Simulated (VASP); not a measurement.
# Ta3N (C2/m) in VASP: single point with PBEsol

Aim: the single point of Ta3N with PBEsol.

Everything below comes from runs of VASP 6.6.1. Logs are shortened: lines on timing, memory, paths and dates and some standing lists are left out, and cuts for length are marked.

## Step 1: The cell of the first run

Symmetry: C2/m, No. 12, monoclinic system. The conventional cell has a = 5.425 Å, b = 2.864 Å, c = 7.035 Å, α = 90.00°, β = 95.27°, γ = 90.00°. Ta (site symmetry 2/m) has 12 Ta at 2.86 to 3.26 Å and 2 N at 3.52 Å within 3.8 Å. Within 2.6 Å of Ta (site symmetry m) lie 3 N at 1.98 to 2.16 Å. Within 2.6 Å of N (site symmetry 2/m) lie 6 Ta at 1.98 to 2.16 Å.

## Step 2: Single point, PBEsol (strained and its atoms moved)

The input, INCAR:

```
SYSTEM = Ta3N
ALGO = Normal
EDIFF = 1E-6
ENCUT = 520
GGA = PS
ISIF = 2
ISMEAR = 0
LASPH = .True.
LCHARG = .False.
LREAL = .False.
LWAVE = .False.
NBANDS = 27
NELM = 60
PREC = Accurate
SIGMA = 0.1
```

The input, KPOINTS:

```
k-points
0
Gamma
  15 15 6
  0 0 0
```

The input, POSCAR:

```
Ta3N
1.0
    3.0631526726      0.1147696779      0.1184993134
   -1.4321828797      2.4806014741     -0.0000074802
    0.2940432740      0.1697445307      7.0268667857
Ta N
3 1
Direct
    0.0000000000      0.0000000000      0.5000000000
    0.2741784214      0.6370892157      0.1547300604
    0.7258215786      0.3629107843      0.8452699396
    0.0000000000      0.0000000000      0.0000000000
```

Potentials or basis: VASP PAW PBE potentials, release 64 (Ta_pv, N).

Launch:

```bash
> cat potpaw_PBE.64/Ta_pv/POTCAR potpaw_PBE.64/N/POTCAR > POTCAR
> mpirun -np 1 vasp_std > vasp.out
```

OUTCAR:

```text
SYSTEM = Ta3N
   EDIFF = 1E-6
   ENCUT = 520
   GGA = PS
   ISIF = 2
   ISMEAR = 0
   LASPH = .True.
   LREAL = .False.
   NELM = 60
   PREC = Accurate

 ion  position               nearest neighbor table
   1  0.000  0.000  0.500-   2 2.86   3 2.86   2 2.86   3 2.86   3 3.26   2 3.26
   2  0.274  0.637  0.155-   4 1.98   4 1.98   4 2.16   3 2.75   3 2.79   3 2.79   1 2.86   1 2.86
                             1 3.26
   3  0.726  0.363  0.845-   4 1.98   4 1.98   4 2.16   2 2.75   2 2.79   2 2.79   1 2.86   1 2.86
                             1 3.26
   4  0.000  0.000  0.000-   2 1.98   3 1.98   3 1.98   2 1.98   3 2.16   2 2.16

  LATTYP: Found a base centered monoclinic cell.
 ALAT       =     5.4254782133
 B/A-ratio  =     0.5279452281
 C/A-ratio  =     1.2966717678
 COS(beta)  =    -0.0918454690

  Lattice vectors:

 A1 = (  -3.0631526726,  -0.1147696779,  -0.1184993134)
 A2 = (  -1.6309697929,  -2.5953711520,  -0.1184918332)
 A3 = (   0.2940432740,   0.1697445307,   7.0268667857)

Analysis of symmetry for initial positions (statically):
=====================================================================
 Subroutine PRICEL returns:
 Original cell was already a primitive cell.

 Routine SETGRP: Setting up the symmetry group for a
 base centered monoclinic supercell.

 Subroutine GETGRP returns: Found  4 space group operations
 (whereof  4 operations were pure point group operations)
 out of a pool of  4 trial point group operations.

The static configuration has the point symmetry C_2h.

Analysis of symmetry for dynamics (positions and initial velocities):
=====================================================================
 Subroutine PRICEL returns:
 Original cell was already a primitive cell.

 Routine SETGRP: Setting up the symmetry group for a
 base centered monoclinic supercell.

 Subroutine GETGRP returns: Found  4 space group operations
 (whereof  4 operations were pure point group operations)
 out of a pool of  4 trial point group operations.

The dynamic configuration has the point symmetry C_2h.

 Subroutine INISYM returns: Found  4 space group operations
 (whereof  4 operations are pure point group operations),
 and found     1 'primitive' translations

----------------------------------------------------------------------------------------

                                     Primitive cell

  volume of cell :      54.4331

  direct lattice vectors                    reciprocal lattice vectors
     3.063152673  0.114769678  0.118499313     0.320225037  0.184882855 -0.017866124
    -1.432182880  2.480601474 -0.000007480    -0.014446282  0.394787404 -0.008932170
     0.294043274  0.169744531  7.026866786    -0.005400210 -0.003117398  0.142612218

  length of vectors
     3.067591639  2.864355333  7.035064426     0.370195817  0.395152594  0.142748468

  position of ions in fractional coordinates (direct lattice)
     0.000000000  0.000000000  0.500000000
     0.274178421  0.637089216  0.154730060
     0.725821579  0.362910784  0.845269940
     0.000000000  0.000000000  0.000000000

  ion indices of the primitive-cell ions
   primitive index   ion index
                 1           1
                 2           2
                 3           3
                 4           4

----------------------------------------------------------------------------------------

 KPOINTS: k-points

Automatic generation of k-mesh.
 Grid dimensions read from file:
 generate k-points for:   15   15    6

 Generating k-lattice:

  Cartesian coordinates                     Fractional coordinates (reciprocal lattice)
     0.021348336  0.012325524 -0.001191075     0.066666667 -0.000000000  0.000000000
    -0.000963085  0.026319160 -0.000595478    -0.000000000  0.066666667 -0.000000000
    -0.000900035 -0.000519566  0.023768703     0.000000000  0.000000000  0.166666667

  Length of vectors
     0.024679721  0.026343506  0.023791411

  Shift w.r.t. Gamma in fractional coordinates (k-lattice)
     0.000000000  0.000000000  0.000000000

 Subroutine IBZKPT returns following result:
 ===========================================

 Found    368 irreducible k-points:

 Following reciprocal coordinates:
            Coordinates               Weight
  0.000000  0.000000  0.000000      1.000000
  0.066667  0.000000  0.000000      2.000000
  0.133333  0.000000  0.000000      2.000000
  0.200000 -0.000000  0.000000      2.000000
  0.266667  0.000000  0.000000      2.000000
  0.333333  0.000000 -0.000000      2.000000
[... 16 lines left out ...]
  0.400000  0.133333 -0.000000      4.000000
 -0.066667  0.133333  0.000000      2.000000
 [... further k-points ...]
   k-points           NKPTS =    368   k-points in BZ     NKDIM =    368   number of bands    NBANDS=     27
   number of dos      NEDOS =    301   number of ions     NIONS =      4
   total plane-waves  NPLWV =  31104
   dimension x,y,z NGX =    24 NGY =   24 NGZ =   54
   dimension x,y,z NGXF=    48 NGYF=   48 NGZF=  108
   ions per type =               3   1
   NGX,Y,Z   is equivalent  to a cutoff of  13.01, 13.93, 12.76 a.u.
   NGXF,Y,Z  is equivalent  to a cutoff of  26.01, 27.86, 25.52 a.u.
 SYSTEM =  Ta3N
   PREC   = accura    normal or accurate (medium, high low for compatibility)
   ISTART =      0    job   : 0-new  1-cont  2-samecut
   ICHARG =      2    charge: 1-file 2-atom 10-const
   ISPIN  =      1    spin polarized calculation?
   LNONCOLLINEAR =      F non collinear calculations
   LSORBIT =      F    spin-orbit coupling
   LASPH  =      T    aspherical Exc in radial PAW
   ENCUT  =  520.0 eV  38.22 Ry    6.18 a.u.   5.70  5.33 13.08*2*pi/ulx,y,z
   NELM   =     60;   NELMIN=  2; NELMDL= -5     # of ELM steps
   EDIFF  = 0.1E-05   stopping-criterion for ELM
   LREAL  =      F    real-space projection
   EDIFFG = 0.1E-04   stopping-criterion for IOM
   NSW    =      0    number of steps for IOM
   IBRION =     -1    ionic relax: 0-MD 1-quasi-New 2-CG
   NFREE  =      0    steps in history (QN), initial steepest desc. (CG)
   ISIF   =      2    stress and relaxation
   ISYM   =      2    0-nonsym 1-usesym 2-fastsym
   POTIM  = 0.5000    time-step for ionic-motion
   TEBEG  =    0.0;   TEEND  =   0.0 temperature during run
   PSTRESS=    0.0 pullay stress
   NELECT =      38.0000    total number of electrons
   NUPDOWN=      -1.0000    fix difference up-down
   EMIN   =  10.00;   EMAX   =-10.00  energy-range for DOS
   EFERMI =   0.00;   METHOD = LEGACY
   ISMEAR =     0;   SIGMA  =   0.10  broadening in eV -4-tet -1-fermi 0-gaus
   EFERMI_NEDOS =   21; number of points for ismear=-14 and -15
   IALGO  =     38    algorithm
   IMIX   =      4    mixing-type and parameters
     AMIX     =   0.40;   BMIX     =  1.00
     AMIX_MAG =   1.60;   BMIX_MAG =  1.00
  volume/ion in A,a.u.               =      13.61        91.83
  Fermi-wavevector in a.u.,A,eV,Ry     =   1.452273  2.744398 28.695998  2.109096
  Thomas-Fermi vector in A             =   2.569674
   LORBIT       =      0    0 simple, 1 ext, 2 COOP (PROOUT), +10 PAW based schemes
   GGA     = PS    functional components
   LHFCALC =     F    Hartree Fock is set to
   AEXX    =    0.0000 exact exchange contribution
   IVDW    =     0    specifies the selected vdW correction
   LEPSILON=     F    determine dielectric tensor
   LRPA    =     F    only Hartree local field effects (RPA)
 non-spin polarized calculation
 Gauss-broadening in eV      SIGMA  =   0.10
  energy-cutoff  :      520.00
  volume of cell :       54.43
 maximum number of plane-waves:      1488
   NGX = 11   NGY = 11   NGZ = 27

 number of electron      37.9999998 magnetization

 Free energy of the ion-electron system (eV)
  ---------------------------------------------------
  ext. energy  EPLUGINS =         0.00000000
  ---------------------------------------------------
  free energy    TOTEN  =       -47.18088549 eV

  energy without entropy =      -47.16858754  energy(sigma->0) =      -47.17473652

 E-fermi :   7.3400     XC(G=0): -13.2505

 val. band max:        7.3397972410   @ k =   0.4000   0.1333   0.1667
 cond. band min:       7.3406616483   @ k =  -0.2000   0.3333   0.1667
 fundamental gap:      0.0008644072
 Fermi energy:         7.3400412246

 k-point     1 :       0.0000    0.0000    0.0000
  band No.  band energies     occupation
      1     -28.0888      2.00000
      2     -27.2231      2.00000
      3     -27.1879      2.00000
      4     -26.9653      2.00000
      5     -26.9163      2.00000
      6     -26.8376      2.00000
[... 19 lines left out ...]
     26      10.5521      0.00000
     27      10.5739      0.00000

 k-point     2 :       0.0667    0.0000    0.0000
  band No.  band energies     occupation
      1     -28.0839      2.00000
      2     -27.2950      2.00000
      3     -27.1483      2.00000
      4     -26.9915      2.00000
      5     -26.9369      2.00000
      6     -26.8293      2.00000
[... 19 lines left out ...]
     26      10.5350      0.00000
     27      10.9292      0.00000

 k-point     3 :       0.1333    0.0000    0.0000
  band No.  band energies     occupation
      1     -28.0731      2.00000
      2     -27.4216      2.00000
      3     -27.1112      2.00000
      4     -27.0618      2.00000
      5     -26.9822      2.00000
      6     -26.8186      2.00000
[... 19 lines left out ...]
     26      10.5222      0.00000
     27      11.1863      0.00000

 k-point     4 :       0.2000   -0.0000    0.0000
  band No.  band energies     occupation
      1     -28.0683      2.00000
      2     -27.5783      2.00000
      3     -27.1557      2.00000
      4     -27.0776      2.00000
      5     -27.0363      2.00000
      6     -26.8153      2.00000
[... 19 lines left out ...]
     26      11.3508      0.00000
     27      11.8260      0.00000
[... 516 lines left out ...]
      4     -27.2639      2.00000
      5     -27.0349      2.00000
      6     -26.9828      2.00000
[... 19 lines left out ...]
     26      12.5869      0.00000
     27      13.2880      0.00000

 k-point    23 :       0.4000    0.1333   -0.0000
  band No.  band energies     occupation
      1     -28.2016      2.00000
      2     -27.9452      2.00000
      3     -27.3827      2.00000
      4     -27.2899      2.00000
      5     -27.0399      2.00000
      6     -26.9872      2.00000
[... 19 lines left out ...]
     26      12.7091      0.00000
     27      13.0960      0.00000

 k-point    24 :      -0.0667    0.1333    0.0000
  band No.  band energies     occupation
      1     -28.0648      2.00000
      2     -27.2827      2.00000
      3     -27.2192      2.00000
      4     -27.0303      2.00000
      5     -26.9817      2.00000
      6     -26.9277      2.00000
[... 19 lines left out ...]
     26      10.8824      0.00000
     27      11.3116      0.00000

 [... further k-points ...]

------------------------ aborting loop because EDIFF is reached ----------------------------------------

  FORCE on cell =-STRESS in cart. coord.  units (eV):
  Direction    XX          YY          ZZ          XY          YZ          ZX
  --------------------------------------------------------------------------------------
  -------------------------------------------------------------------------------------
  Total        8.4550838     14.8779746     12.7647926     -5.5624962      1.4286897      2.4747346
  in kB      248.8656931    437.9161172    375.7170297   -163.7256967     42.0518427     72.8409746
  external PRESSURE =     354.1662800 kB  Pullay stress =       0.0000000 kB

 VOLUME and BASIS-vectors are now :
 -----------------------------------------------------------------------------
  energy-cutoff  :      520.00
  volume of cell :       54.43
      direct lattice vectors                 reciprocal lattice vectors
     3.063152673  0.114769678  0.118499313     0.320225037  0.184882855 -0.017866124
    -1.432182880  2.480601474 -0.000007480    -0.014446282  0.394787404 -0.008932170
     0.294043274  0.169744531  7.026866786    -0.005400210 -0.003117398  0.142612218

 POSITION                                       TOTAL-FORCE (eV/Angst)
 -----------------------------------------------------------------------------------
      0.14702      0.08487      3.51343        -0.000000      0.000000     -0.000000
     -0.02708      1.63810      1.11975         1.539769      0.888969      4.653032
      1.95209      1.12702      6.02561        -1.539769     -0.888969     -4.653032
      0.00000      0.00000      0.00000         0.000000      0.000000      0.000000
 -----------------------------------------------------------------------------------
    total drift:                                0.000000      0.000000      0.000000

  FREE ENERGIE OF THE ION-ELECTRON SYSTEM (eV)
  ---------------------------------------------------
  free  energy   TOTEN  =       -47.1808854909 eV

  energy  without entropy=      -47.1685875414  energy(sigma->0) =      -47.17473652
```

Run time: 2.9 min. Hardware: 1 thread of Intel Xeon 6975P-C (Granite Rapids), shared host; peak memory 0.52 GiB.

What came out:

```yaml
Free_energy: -47.1809 eV
Pressure: 35.4 GPa
Largest_force: 4.981 eV/Å
Band_gap_on_the_k_mesh: zero (bands 19 and 20 overlap by 1.54 eV)
```

Forces on the atoms (eV/Å):
```
Ta   0.000  0.000  0.000
Ta   1.540  0.889  4.653
Ta  -1.540 -0.889 -4.653
N    0.000  0.000  0.000
```

Stress tensor (GPa, compression positive):
```
 24.89 -16.37   7.28
-16.37  43.79   4.21
  7.28   4.21  37.57
```

Caveat: the cell differs from its parent crystal (strained and its atoms moved); the stress differs along the axes, from 25 to 44 GPa; the PAW data sets were made with another functional, which shifts forces and pressure a little; spin-orbit coupling is left out, which moves the levels of the heavy elements.
